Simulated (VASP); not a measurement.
Write the native input for VASP 6.6.1 that does the following.

```
Task                   : relaxation of cell and atoms
Functional             : PBEsol
Potentials or basis    : VASP PAW PBE potentials, release 64 (Tl_d)
Cutoff                 : 600 eV
k mesh                 : 18 × 18 × 18
Occupations            : gaussian, width 0.1 eV
Spin                   : no spin polarisation
Dipole correction      : no
Further INCAR settings : ALGO = Normal; EDIFF = 1e-06; IBRION = 2; EDIFFG = -0.01; NSW = 100; ISIF = 3
```

The structure of Tl lies in POSCAR:

```
Tl
1.0
    3.1561510047      0.0000000000      0.0000000000
    0.0000000000      3.1561510047      0.0000000000
    0.0000000000      0.0000000000      3.1561510047
Tl
1
Direct
    0.0000000000      0.0000000000      0.0000000000
```

This isn't the form of Tl at room conditions, which is hcp.

The input as run:

INCAR

```
SYSTEM = Tl
PREC     = Accurate       ! precision mode
ENCUT    = 600            ! plane-wave cutoff, eV
EDIFF    = 1E-6           ! SCF threshold, eV
ISMEAR   = 0              ! smearing method
SIGMA    = 0.1            ! smearing width, eV
LREAL    = .False.        ! projectors in reciprocal space
LASPH    = .True.         ! aspherical terms in the spheres
NELM     = 100            ! most SCF steps
ALGO     = Normal         ! electronic algorithm
ISIF     = 3              ! what is computed and relaxed
LWAVE    = .False.        ! write WAVECAR
LCHARG   = .False.        ! write CHGCAR
GGA      = PS             ! functional
IBRION   = 2              ! ionic algorithm
NSW      = 100            ! ionic steps
EDIFFG   = -0.01          ! ionic threshold
```

KPOINTS

```
Automatic mesh
0
Gamma
  18 18 18
  0 0 0
```

Potentials or basis: VASP PAW PBE potentials, release 64 (Tl_d).

Launch:

```sh
$ cat potpaw_PBE.64/Tl_d/POTCAR > POTCAR
$ mpirun -np 1 vasp_std > vasp.out
```

It gave:

```yaml
Relaxed_volume: 31.04 Å³/atom
Relaxed_cell: a = 3.143 Å, b = 3.143 Å, c = 3.143 Å, α = 90.00°, β = 90.00°, γ = 90.00°
Space_group_after_relaxing_to_0.1_Å: Pm-3m (No. 221)
Energy_gained_by_relaxing: 0.4 meV/atom
Ionic_steps: 5
Pressure_after_relaxing: 0.0 GPa
Band_gap_on_the_k_mesh: zero (an odd number of electrons rules out a gap without spin polarisation)
```

Caveat: the PAW data sets were made with another functional, which shifts forces and pressure a little; spin-orbit coupling is left out, which moves the levels of the heavy elements.

Run time: 2.2 min on 1 thread of AMD EPYC 7R13, on a shared host, peak memory 0.23 GiB.
